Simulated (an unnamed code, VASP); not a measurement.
# Two plane-wave programs on CaF2

```xyz
3
Lattice="0.0000 2.7559 2.7559 2.7559 0.0000 2.7559 2.7559 2.7559 0.0000" Properties=species:S:1:pos:R:3 pbc="T T T"
Ca    0.0000    0.0000    0.0000
F     4.1339    4.1339    4.1339
F     1.3780    1.3780    1.3780
```

Alike in both runs: functional PBE; k mesh 9 × 9 × 9; no spin polarisation.

The unnamed code relaxed the structure, and its values are those at the end. VASP's run is a single point on that final structure, the one shown.

|  | VASP | unnamed code |
| --- | --- | --- |
| version | VASP 6.6.1 | unnamed code |
| potentials or method | VASP PAW PBE potentials, release 64 (Ca_sv, F) | plane-wave PAW DFT |
| plane-wave cutoff (eV) | 600 | 420 |
| occupations | gaussian, width 0.01 eV | fixed |
| valence electrons in the cell | 24 | 24 |

```csv
,VASP,unnamed code,unnamed code less VASP
pressure (GPa),0.2,0.0,-0.18
```

Cost of the runs:

- unnamed code: 1.9 s of wall time on 8 threads of an AMD EPYC (Zen 3), started by `dft run input.yaml --threads 8 --pin off --max-ram 19783MiB --backend cpu --events-out ev --progress --plain --runs-dir out`.

Each run was timed once on a host shared with other jobs, which can slow it. The unnamed code's time covers its whole relaxation, of 3 steps. The unnamed code was a development build.
